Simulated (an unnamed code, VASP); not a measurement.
## Two plane-wave programs on Ti

File INCAR:

```
PREC     = Accurate       # precision mode
ENCUT    = 600            # plane-wave cutoff, eV
EDIFF    = 1E-6           # SCF threshold, eV
ISMEAR   = -1             # smearing method
SIGMA    = 0.1            # smearing width, eV
LREAL    = F              # projectors in reciprocal space
LASPH    = T              # aspherical terms in the spheres
NELM     = 100            # most SCF steps
ALGO     = Normal         # electronic algorithm
ISIF     = 3              # what is computed and relaxed
LWAVE    = F              # write WAVECAR
LCHARG   = F              # write CHGCAR
GGA      = CA             # functional
IBRION   = 2              # ionic algorithm
NSW      = 80             # ionic steps
EDIFFG   = -0.01          # ionic threshold
```

File KPOINTS:

```
regular mesh
0
Gamma
  8 8 11
```

Contents of POSCAR:

```
Ti
1.0
    4.6382998794      0.0000000000      0.0000000000
   -2.3191499397      4.0168855259      0.0000000000
    0.0000000000      0.0000000000      2.8432778261
Ti
3
Direct
    0.0000000000      0.0000000000      0.0000000000
    0.3333333333      0.6666666667      0.5000000000
    0.6666666667      0.3333333333      0.5000000000
```

Input for the unnamed code:

```yaml
crystal:
  lattice:
    - [4.6382998794, 0.0, 0.0]
    - [-2.3191499397, 4.0168855259, 0.0]
    - [0.0, 0.0, 2.8432778261]
  atoms:
    - { symbol: Ti, position: [0.0, 0.0, 0.0] }
    - { symbol: Ti, position: [0.3333333333, 0.6666666667, 0.5] }
    - { symbol: Ti, position: [0.6666666667, 0.3333333333, 0.5] }
hamiltonian:
  xc: lda
  pseudopotentials:
    kind: paw
    paw:
      Ti: "pseudopotentials/Ti.paw"
basis:
  ecutwfc: 420
  fft_grid_basis: typed
kpoints:
  mp_grid: { grid: [8, 8, 11], shift: [0, 0, 0] }
magnetization:
  spin_polarized: false
scf:
  occupations: { method: fermi_dirac, width: 0.1 }
relax:
  max_steps: 60
  f_tol: 0.01
  cell: {}
```

Alike in both runs: task relaxation of cell and atoms; functional LDA; k mesh 8 × 8 × 11; occupations fermi-dirac, width 0.1 eV; no spin polarisation.

|  | VASP | unnamed code |
| --- | --- | --- |
| version | VASP 6.6.1 | unnamed code |
| potentials or method | VASP PAW LDA potentials, release 64 (Ti_sv), cutoff 600 eV | plane waves (420 eV) with PAW, scalar-relativistic |
| valence electrons in the cell | 36 | 36 |

The unnamed code gave:

* relaxed volume (Å³/atom): 15.86
* relaxed cell length with the largest relative difference (Å): 4.454

Task: Estimate VASP's values.

Result: Relaxed volume (Å³/atom): 15.84; relaxed cell length with the largest relative difference (Å): 4.452.

LDA's correlation is that of Perdew and Zunger in VASP and of Perdew and Wang (1992) in the unnamed code.
